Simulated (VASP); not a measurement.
# Se (Im-3m) in VASP: settings compared

Aim: see how the results for Se move with the level of theory and the settings. Levels: revPBE+D3(BJ), PBE+D3(BJ). Tasks: relaxation of cell and atoms.

All numbers are computed with VASP 6.6.1; they aren't measurements. Logs are shortened: lines on timing, memory, paths and dates and some standing lists are left out, and cuts for length are marked.

## Step 1: The cell of the first run

Symmetry: Im-3m, No. 229, cubic system. The conventional cell has a = 2.808 Å, b = 2.808 Å, c = 2.808 Å, α = 90.00°, β = 90.00°, γ = 90.00°. Se (site symmetry m-3m) has 14 Se at 2.43 to 2.81 Å within 3.2 Å.

This isn't the form of Se at room conditions, which is trigonal, of chains.

## Step 2: Relaxation of cell and atoms, revPBE+D3(BJ)

INCAR reads:

```
  PREC = Accurate
  ENCUT = 500
  EDIFF = 1E-7
  ISMEAR = 1
  SIGMA = 0.05
  LREAL = F
  LASPH = T
  NELM = 120
  ALGO = Normal
  ISIF = 3
  LWAVE = F
  LCHARG = F
  GGA = RE
  IVDW = 12
  IBRION = 2
  NSW = 80
  EDIFFG = -0.005
  GGA_COMPAT = F
  NELMIN = 4
```

KPOINTS reads:

```
Automatic mesh
0
Gamma
  19 19 19
```

POSCAR reads:

```
Se
1.0
    2.4314530000      0.0000000000      0.0000000000
   -0.8104843079      2.2923958816      0.0000000000
   -0.8104843079     -1.1461978869      1.9852731001
Se
1
Direct
    0.0000000000      0.0000000000      0.0000000000
```

Potentials or basis: VASP PAW PBE potentials, release 64 (Se).

The run is started by

```sh
$ cat potpaw_PBE.64/Se/POTCAR > POTCAR
$ mpirun -np 1 vasp_std > vasp.out
```

OUTCAR:

```text
PREC = Accurate
   ENCUT = 500
   EDIFF = 1E-7
   ISMEAR = 1
   LREAL = F
   LASPH = T
   NELM = 120
   ISIF = 3
   GGA = RE
   IVDW = 12
   IBRION = 2
   NSW = 80
   EDIFFG = -0.005
   NELMIN = 4
 IVDW          = 12

 ion  position               nearest neighbor table
   1  0.000  0.000  0.000-

  LATTYP: Found a body centered cubic cell.
 ALAT       =     2.8076000882

  Lattice vectors:

 A1 = (   2.4314530000,   0.0000000000,   0.0000000000)
 A2 = (  -0.8104843079,   2.2923958816,   0.0000000000)
 A3 = (  -0.8104843079,  -1.1461978869,   1.9852731001)

Analysis of symmetry for initial positions (statically):
=====================================================================
 Subroutine PRICEL returns:
 Original cell was already a primitive cell.

 Routine SETGRP: Setting up the symmetry group for a
 body centered cubic supercell.

 Subroutine GETGRP returns: Found 48 space group operations
 (whereof 48 operations were pure point group operations)
 out of a pool of 48 trial point group operations.

The static configuration has the point symmetry O_h .

Analysis of symmetry for dynamics (positions and initial velocities):
=====================================================================
 Subroutine PRICEL returns:
 Original cell was already a primitive cell.

 Routine SETGRP: Setting up the symmetry group for a
 body centered cubic supercell.

 Subroutine GETGRP returns: Found 48 space group operations
 (whereof 48 operations were pure point group operations)
 out of a pool of 48 trial point group operations.

The dynamic configuration has the point symmetry O_h .

 Subroutine INISYM returns: Found 48 space group operations
 (whereof 48 operations are pure point group operations),
 and found     1 'primitive' translations

----------------------------------------------------------------------------------------

                                     Primitive cell

  volume of cell :      11.0656

  direct lattice vectors                    reciprocal lattice vectors
     2.431453000  0.000000000  0.000000000     0.411276714  0.145408272  0.251854506
    -0.810484308  2.292395882  0.000000000     0.000000000  0.436224828  0.251854506
    -0.810484308 -1.146197887  1.985273100     0.000000000  0.000000000  0.503709036

  length of vectors
     2.431453000  2.431453000  2.431453000     0.503709036  0.503709036  0.503709036

  position of ions in fractional coordinates (direct lattice)
     0.000000000  0.000000000  0.000000000

  ion indices of the primitive-cell ions
   primitive index   ion index
                 1           1

----------------------------------------------------------------------------------------

 KPOINTS: Automatic mesh

Automatic generation of k-mesh.
 Grid dimensions read from file:
 generate k-points for:   19   19   19

 Generating k-lattice:

  Cartesian coordinates                     Fractional coordinates (reciprocal lattice)
     0.021646143  0.007653067  0.013255500     0.052631579  0.000000000  0.000000000
     0.000000000  0.022959201  0.013255500     0.000000000  0.052631579 -0.000000000
     0.000000000  0.000000000  0.026511002     0.000000000  0.000000000  0.052631579

  Length of vectors
     0.026511002  0.026511002  0.026511002

  Shift w.r.t. Gamma in fractional coordinates (k-lattice)
     0.000000000  0.000000000  0.000000000

 Subroutine IBZKPT returns following result:
 ===========================================

 Found    220 irreducible k-points:

 Following reciprocal coordinates:
            Coordinates               Weight
  0.000000  0.000000  0.000000      1.000000
  0.052632  0.000000 -0.000000     12.000000
  0.105263  0.000000 -0.000000     12.000000
  0.157895  0.000000  0.000000     12.000000
  0.210526  0.000000 -0.000000     12.000000
  0.263158  0.000000 -0.000000     12.000000
[... 16 lines left out ...]
  0.263158  0.105263  0.000000     48.000000
  0.315789  0.105263  0.000000     48.000000
 [... further k-points ...]
   k-points           NKPTS =    220   k-points in BZ     NKDIM =    220   number of bands    NBANDS=      7
   number of dos      NEDOS =    301   number of ions     NIONS =      1
   total plane-waves  NPLWV =   5832
   dimension x,y,z NGX =    18 NGY =   18 NGZ =   18
   dimension x,y,z NGXF=    36 NGYF=   36 NGZF=   36
   ions per type =               1
   NGX,Y,Z   is equivalent  to a cutoff of  12.31, 12.31, 12.31 a.u.
   NGXF,Y,Z  is equivalent  to a cutoff of  24.61, 24.61, 24.61 a.u.
 SYSTEM =  unknown system
   PREC   = accura    normal or accurate (medium, high low for compatibility)
   ISTART =      0    job   : 0-new  1-cont  2-samecut
   ICHARG =      2    charge: 1-file 2-atom 10-const
   ISPIN  =      1    spin polarized calculation?
   LNONCOLLINEAR =      F non collinear calculations
   LSORBIT =      F    spin-orbit coupling
   LASPH  =      T    aspherical Exc in radial PAW
   ENCUT  =  500.0 eV  36.75 Ry    6.06 a.u.   4.43  4.43  4.43*2*pi/ulx,y,z
   NELM   =    120;   NELMIN=  4; NELMDL= -5     # of ELM steps
   EDIFF  = 0.1E-06   stopping-criterion for ELM
   LREAL  =      F    real-space projection
   EDIFFG = -.5E-02   stopping-criterion for IOM
   NSW    =     80    number of steps for IOM
   IBRION =      2    ionic relax: 0-MD 1-quasi-New 2-CG
   NFREE  =      1    steps in history (QN), initial steepest desc. (CG)
   ISIF   =      3    stress and relaxation
   ISYM   =      2    0-nonsym 1-usesym 2-fastsym
   POTIM  = 0.5000    time-step for ionic-motion
   TEBEG  =    0.0;   TEEND  =   0.0 temperature during run
   PSTRESS=    0.0 pullay stress
   NELECT =       6.0000    total number of electrons
   NUPDOWN=      -1.0000    fix difference up-down
   EMIN   =  10.00;   EMAX   =-10.00  energy-range for DOS
   EFERMI =   0.00;   METHOD = LEGACY
   ISMEAR =     1;   SIGMA  =   0.05  broadening in eV -4-tet -1-fermi 0-gaus
   EFERMI_NEDOS =   21; number of points for ismear=-14 and -15
   IALGO  =     38    algorithm
   IMIX   =      4    mixing-type and parameters
     AMIX     =   0.40;   BMIX     =  1.00
     AMIX_MAG =   1.60;   BMIX_MAG =  1.00
  volume/ion in A,a.u.               =      11.07        74.67
  Fermi-wavevector in a.u.,A,eV,Ry     =   1.334955  2.522699 24.247013  1.782105
  Thomas-Fermi vector in A             =   2.463697
   LORBIT       =      0    0 simple, 1 ext, 2 COOP (PROOUT), +10 PAW based schemes
   GGA     = RE    functional components
   LHFCALC =     F    Hartree Fock is set to
   AEXX    =    0.0000 exact exchange contribution
   IVDW    =    12    specifies the selected vdW correction
   LEPSILON=     F    determine dielectric tensor
   LRPA    =     F    only Hartree local field effects (RPA)
 conjugate gradient relaxation of ions
 non-spin polarized calculation
 Methfessel and Paxton  Order N= 1 SIGMA  =   0.05
  energy-cutoff  :      500.00
  volume of cell :       11.07
 maximum number of plane-waves:       321
 NGX is ok and might be reduce to    18

--------------------------------------- Ionic step        1  -------------------------------------------

 number of electron       6.0000001 magnetization

 Free energy of the ion-electron system (eV)
  ---------------------------------------------------
  ext. energy  EPLUGINS =         0.00000000
  ---------------------------------------------------
  free energy    TOTEN  =         0.42512450 eV

  energy without entropy =        0.42525886  energy(sigma->0) =        0.42516929

 E-fermi :  15.4980     XC(G=0): -13.5638

 val. band max:       15.4960339522   @ k =   0.4211   0.0526   0.0000
 cond. band min:      15.5155933875   @ k =  -0.4211   0.4737   0.2105
 fundamental gap:      0.0195594353
 Fermi energy:        15.4980069728

 k-point     1 :       0.0000    0.0000    0.0000
  band No.  band energies     occupation
      1      -8.5959      2.00000
      2      23.1000      0.00000
      3      23.1000      0.00000
      4      23.1000      0.00000
      5      29.4341      0.00000
      6      29.4341      0.00000
      7      29.4341      0.00000

 k-point     2 :       0.0526    0.0000   -0.0000
  band No.  band energies     occupation
      1      -8.4907      2.00000
      2      22.2291      0.00000
      3      22.6135      0.00000
      4      22.9885      0.00000
      5      28.8421      0.00000
      6      29.2397      0.00000
      7      30.0942      0.00000
[... 612 lines left out ...]
 POSITION                                       TOTAL-FORCE (eV/Angst)
 -----------------------------------------------------------------------------------
      0.00000      0.00000      0.00000        -0.000000     -0.000000      0.000000
 -----------------------------------------------------------------------------------
    total drift:                                0.000000     -0.000000      0.000000

  FREE ENERGIE OF THE ION-ELECTRON SYSTEM (eV)
  ---------------------------------------------------
  free  energy   TOTEN  =        -3.4119859648 eV

  energy  without entropy=       -3.4118207951  energy(sigma->0) =       -3.41193091

--------------------------------------- Ionic step        5  -------------------------------------------

 number of electron       5.9999996 magnetization

 Free energy of the ion-electron system (eV)
  ---------------------------------------------------
  ext. energy  EPLUGINS =         0.00000000
  ---------------------------------------------------
  free energy    TOTEN  =        -2.52094936 eV

  energy without entropy =       -2.52077831  energy(sigma->0) =       -2.52089234

 E-fermi :   6.4303     XC(G=0): -10.8677

 val. band max:        6.4293240946   @ k =  -0.1579   0.1579   0.1579
 cond. band min:       6.4495406826   @ k =  -0.4211   0.4211   0.0526
 fundamental gap:      0.0202165880
 Fermi energy:         6.4302883359

 k-point     1 :       0.0000    0.0000    0.0000
  band No.  band energies     occupation
      1     -10.3135      2.00000
      2       9.7388      0.00000
      3       9.7388      0.00000
      4       9.7388      0.00000
      5      18.5309      0.00000
      6      18.9362      0.00000
      7      18.9362      0.00000

 k-point     2 :       0.0526    0.0000   -0.0000
  band No.  band energies     occupation
      1     -10.2504      2.00000
      2       9.3297      0.00000
      3       9.5962      0.00000
      4       9.7134      0.00000
      5      18.5948      0.00000
      6      18.6569      0.00000
      7      19.0496      0.00000
[... 246 lines left out ...]
 POSITION                                       TOTAL-FORCE (eV/Angst)
 -----------------------------------------------------------------------------------
     -0.97083     -1.37297      2.37805        -0.000000      0.000000     -0.000000
 -----------------------------------------------------------------------------------
    total drift:                               -0.000000     -0.000000      0.000000

  FREE ENERGIE OF THE ION-ELECTRON SYSTEM (eV)
  ---------------------------------------------------
  free  energy   TOTEN  =        -3.4155535888 eV

  energy  without entropy=       -3.4153825347  energy(sigma->0) =       -3.41549657

 reached required accuracy - stopping structural energy minimisation
```

Wall time 1.8 min (1 thread of Intel Xeon 8259CL, shared host); peak memory 0.11 GiB.

Results:

```
Free energy                           : -3.4156 eV
Relaxed volume                        : 19.02 Å³/atom
Relaxed cell                          : a = 2.912 Å, b = 2.912 Å, c = 2.912 Å, α = 109.47°, β = 109.47°, γ = 109.47°
Space group after relaxing (to 0.1 Å) : Im-3m (No. 229)
Energy gained by relaxing             : 2285.2 meV/atom
Ionic steps                           : 5
Pressure after relaxing               : 0.0 GPa
Band gap on the k mesh                : zero (bands 3 and 4 overlap by 6.78 eV)
Dispersion energy per atom            : -0.895 eV
```

Step by step:
```tsv
step	energy change (eV)	largest force (eV/Å)	pressure (GPa)	volume (Å³)
1	0.0000	0.0000	150.52	11.07
2	-1.0221	0.0000	-11.29	37.46
3	-2.2731	0.0000	-3.77	20.02
4	-2.2817	0.0000	-2.11	19.55
5	-2.2852	0.0000	0.03	19.02
```

Final structure:
```
CELL_PARAMETERS angstrom
2.91250 0.00000 0.00000
-0.97083 2.74593 0.00000
-0.97083 -1.37297 2.37805
ATOMIC_POSITIONS crystal
Se 0.00000 0.00000 0.00000
```

Levels at points of the mesh, in eV from the Fermi level:
```
           k point  band 1  band 2  band 3  band 4  band 5  band 6  band 7
(0.00, 0.00, 0.00)  -16.74    3.31    3.31    3.31   12.10   12.51   12.51
```

Caveat: the volume moved by over 15 % at a fixed basis, so the end points are rough; the PAW data sets were made with another functional, which shifts forces and pressure a little.

## Step 3: Relaxation of cell and atoms, PBE+D3(BJ)

INCAR reads:

```
PREC = Accurate
ENCUT = 500
EDIFF = 1E-7
ISMEAR = 1
SIGMA = 0.05
LREAL = False
LASPH = True
NELM = 120
ALGO = Normal
ISIF = 3
LWAVE = False
LCHARG = False
GGA = PE
IVDW = 12
IBRION = 2
NSW = 80
EDIFFG = -0.005
GGA_COMPAT = False
NELMIN = 4
```

KPOINTS reads:

```
regular mesh
0
Gamma
  19 19 19
```

POSCAR is that of step 2.

Potentials or basis: VASP PAW PBE potentials, release 64 (Se).

The run is started by

```sh
$ cat potpaw_PBE.64/Se/POTCAR > POTCAR
$ mpirun -np 1 vasp_std > vasp.out
```

Wall time 2.7 min (1 thread of Intel Xeon 8259CL, shared host); peak memory 0.11 GiB.

It converged, with:

* Free energy: -3.3535 eV
* Relaxed volume: 19.51 Å³/atom
* Relaxed cell: a = 2.937 Å, b = 2.937 Å, c = 2.937 Å, α = 109.47°, β = 109.47°, γ = 109.47°
* Space group after relaxing (to 0.1 Å): Im-3m (No. 229)
* Energy gained by relaxing: 2529.6 meV/atom
* Ionic steps: 8
* Pressure after relaxing: 0.0 GPa
* Band gap on the k mesh: zero (bands 3 and 4 overlap by 6.52 eV)
* Dispersion energy per atom: -0.446 eV

The path:
| step | energy change (eV) | largest force (eV/Å) | pressure (GPa) | volume (Å³) |
| --- | --- | --- | --- | --- |
| 1 | 0.0000 | 0.0000 | 160.11 | 11.07 |
| 2 | -1.1796 | 0.0000 | -10.42 | 39.90 |
| 3 | -2.5145 | 0.0000 | -4.09 | 20.64 |
| 4 | -2.5251 | 0.0000 | -2.34 | 20.12 |
| 5 | -2.5296 | 0.0000 | 0.12 | 19.48 |
| 6 | -2.5292 | 0.0000 | -0.70 | 19.69 |
| 7 | -2.5296 | 0.0000 | 0.18 | 19.47 |
| 8 | -2.5296 | 0.0000 | 0.00 | 19.51 |

Final structure:
```xyz
1
Lattice="2.9375 0.0000 0.0000 -0.9792 2.7695 0.0000 -0.9792 -1.3847 2.3984" Properties=species:S:1:pos:R:3 pbc="T T T"
Se    0.0000    0.0000    0.0000
```

Levels at points of the mesh, in eV from the Fermi level:
```
           k point  band 1  band 2  band 3  band 4  band 5  band 6
(0.00, 0.00, 0.00)  -16.50    3.17    3.17    3.17   11.68   12.48
```

Caveat: the volume moved by over 15 % at a fixed basis, so the end points are rough. Zero-point motion and thermal expansion aren't in these numbers.

The gap in the log of VASP goes by the Fermi energy; the results here count the filled bands.